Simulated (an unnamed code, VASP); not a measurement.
## One calculation of WS2, two programs

File POSCAR:

```
WS2
1.0
    3.1803124565     -0.0159015623      0.0000000000
   -1.6039273852      2.7621821605      0.0000000000
    0.0000000000      0.0000000000     30.8325707176
W S
1 2
Direct
    0.3339508935      0.6666816035      0.2918991116
    0.6663578866      0.3333258649      0.3424757526
    0.6663578866      0.3333258649      0.2413224705
```

Contents of INCAR.step1:

```
  ALGO = Normal
  DIPOL = 0.5 0.5 0.292
  EDIFF = 1E-4
  ENCUT = 520
  GGA = PE
  IDIPOL = 3
  ISMEAR = 0
  LASPH = True
  LCHARG = False
  LDIPOL = True
  LREAL = False
  LWAVE = True
  NBANDS = 20
  NELM = 80
  PREC = Accurate
  SIGMA = 0.01
```

File INCAR.step2:

```
  ALGO = Normal
  DIPOL = 0.5 0.5 0.292
  EDIFF = 1E-7
  ENCUT = 520
  IDIPOL = 3
  ISIF = 2
  ISMEAR = 0
  ISTART = 1
  LASPH = True
  LCHARG = False
  LDIPOL = True
  LMIXTAU = True
  LREAL = False
  LWAVE = False
  METAGGA = R2SCAN
  NBANDS = 20
  NELM = 80
  PREC = Accurate
  SIGMA = 0.01
```

KPOINTS

```
k-points
0
Gamma
  12 12 1
```

Input for the unnamed code:

```yaml
crystal:
  lattice:
    - [3.1803124565, -0.0159015623, 0.0]
    - [-1.6039273852, 2.7621821605, 0.0]
    - [0.0, 0.0, 30.8325707176]
  atoms:
    - { symbol: W, position: [0.3339508935, 0.6666816035, 0.2918991116] }
    - { symbol: S, position: [0.6663578866, 0.3333258649, 0.3424757526] }
    - { symbol: S, position: [0.6663578866, 0.3333258649, 0.2413224705] }
  periodic: [true, true, false]
kpoints:
  mp_grid: { grid: [12, 12, 1] }
  band_path:
    path:
      - [0.0, 0.0, 0.0]
      - [0.5, 0.0, 0.0]
      - [0.3333333333, 0.3333333333, 0.0]
      - [0.333333, 0.335938, 0.0]
    npoints: 1
hamiltonian:
  xc: r2scan
scf:
  occupations: { method: fixed }
  n_extra_bands: 4
output:
  forces: true
  stress: true
  eigenvalues: true
```

Change from the starting cell: shear_xy strain -1.0%.

Alike in both runs: task single point; functional r2SCAN; k mesh 12 × 12 × 1; no spin polarisation.

|  | VASP | unnamed code |
| --- | --- | --- |
| version | VASP 6.6.1 | unnamed code |
| potentials or method | VASP PAW PBE potentials, release 64 (W_sv, S) | plane waves, PAW |
| plane-wave cutoff (eV) | 520 | 500 |
| occupations | gaussian, width 0.01 eV | fixed |
| valence electrons in the cell | 26 | 26 |

|  | VASP | unnamed code | unnamed code less VASP |
| --- | --- | --- | --- |
| gap on the k mesh at the Fermi level (eV) | 1.92 | 1.90 | -0.015 |
| rms of the force components (eV/Å) | 0.009 | 0.000 | -0.0091 |

VASP's potentials were made for PBE, not for r2SCAN. Atom by atom the forces differ by 0.010 eV/Å (rms over components).

Neither program's run includes spin-orbit coupling.

Time and hardware:

|  | unnamed code | VASP |
| --- | --- | --- |
| wall time | 30 s | not given |
| run on | 4 threads | 1 core |
| processor | Arm Neoverse V2 | Intel Xeon 6975P-C (Granite Rapids) |
| launch command | `dft run input.yaml --threads 4 --pin off --max-ram 5529MiB --backend cpu --events-out ev --progress --plain --runs-dir out` | `mpirun -np 1 vasp_std > vasp.out` |

Each time is that of a single run on a shared host, so it is rough. A run may also have computed things that aren't shown. The unnamed code was a development build.
